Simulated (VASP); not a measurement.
A run of VASP 6.6.1 is set up as follows.

Contents of INCAR:

```
PREC = Accurate
ENCUT = 500
EDIFF = 1E-6
ISMEAR = 0
SIGMA = 0.05
LREAL = False
LASPH = True
NELM = 120
ALGO = Normal
ISIF = 2
LWAVE = False
LCHARG = False
GGA = PE
NBANDS = 20
GGA_COMPAT = False
```

File KPOINTS:

```
regular mesh
0
Gamma
  10 10 10
```

Contents of POSCAR:

```
PbS2
1.0
    0.0000000000      3.3703061778      3.3703061778
    3.3703061778      0.0000000000      3.3703061778
    3.3703061778      3.3703061778      0.0000000000
Pb S
1 2
Direct
    0.0000000000      0.0000000000      0.0000000000
    0.2500000000      0.2500000000      0.2500000000
    0.7500000000      0.7500000000      0.7500000000
```

Potentials or basis: VASP PAW PBE potentials, release 64 (Pb_d, S).

Run with:

```console
$ cat potpaw_PBE.64/Pb_d/POTCAR potpaw_PBE.64/S/POTCAR > POTCAR
$ mpirun -np 1 vasp_std > vasp.out
```

(1) Estimate the band gap on the k mesh.

(2) Predict the pressure.

Results:

(1) zero (bands 13 and 14 overlap by 1.29 eV).

(2) 0.8 GPa.

Caveat: spin-orbit coupling is left out, which moves the levels of the heavy elements.

The PBE single point behind this (3 atoms in its input) needed 95 s on one MPI rank of Intel Xeon 8259CL. The host was shared with other jobs, which can slow a run.
